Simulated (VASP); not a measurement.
BaHfO3: single point with LDA

BaHfO3:

```
CELL_PARAMETERS angstrom
3.70049 0.00000 0.00000
0.00000 3.70049 0.00000
0.00000 0.00000 4.17038
ATOMIC_POSITIONS crystal
Ba 0.50000 0.50000 0.99642
Hf 0.00000 0.00000 0.49788
O 0.00000 0.50000 0.49889
O 0.50000 0.00000 0.49889
O 0.00000 0.00000 0.99794
```

This cell differs from its parent crystal: strain -0.1125 x Voigt [1, 1, 0, 0, 0, 0].

| Item | Value |
| --- | --- |
| Program | VASP 6.6.1 |
| Task | single point |
| Functional | LDA |
| Potentials or basis | VASP PAW LDA potentials, release 64 (Ba_sv, Hf_pv, O) |
| Cutoff | 520 eV |
| k mesh | 6 × 6 × 6 |
| Occupations | gaussian, width 0.05 eV |
| Spin | no spin polarisation |

```yaml
Pressure: 67.4 GPa
Largest_force: 0.129 eV/Å
Band_gap_on_the_k_mesh: 2.81 eV
```

Forces in eV/Å, atoms in the order of the input:
```
Ba   0.000  0.000  0.066
Hf   0.000  0.000 -0.129
O    0.000  0.000  0.018
O    0.000  0.000  0.018
O    0.000  0.000  0.026
```

Stress tensor (GPa, compression positive):
```
90.56  0.00  0.00
 0.00 90.56  0.00
 0.00  0.00 21.15
```

Levels at points of the mesh, in eV from the valence-band top:
```
           k point  band 17  band 18  band 19  band 20  band 21  band 22
(0.00, 0.00, 0.00)    -0.97     0.00     0.00     2.81     2.81     3.41
(0.50, 0.00, 0.00)    -2.75    -1.22    -0.12     3.81     6.97     7.43
(0.50, 0.50, 0.00)    -0.80    -0.80    -0.50     7.26     7.31     7.31
(0.00, 0.00, 0.50)    -1.87    -0.10    -0.10     4.11     5.38     5.98
(0.50, 0.00, 0.50)    -1.86    -1.25    -0.26     6.06     6.86     7.07
(0.50, 0.50, 0.50)    -0.64    -0.64    -0.45     5.70     5.70     7.09
```

It took 26 s on 1 thread of Intel(R) Xeon(R) Platinum 8488C (Sapphire Rapids) (shared host), peak memory 0.19 GiB.

Caveat: the cell differs from its parent crystal (strain -0.1125 x Voigt [1, 1, 0, 0, 0, 0]); the stress differs along the axes, from 21 to 91 GPa; spin-orbit coupling is left out, which moves the levels of the heavy elements. A k mesh can miss the band edges.
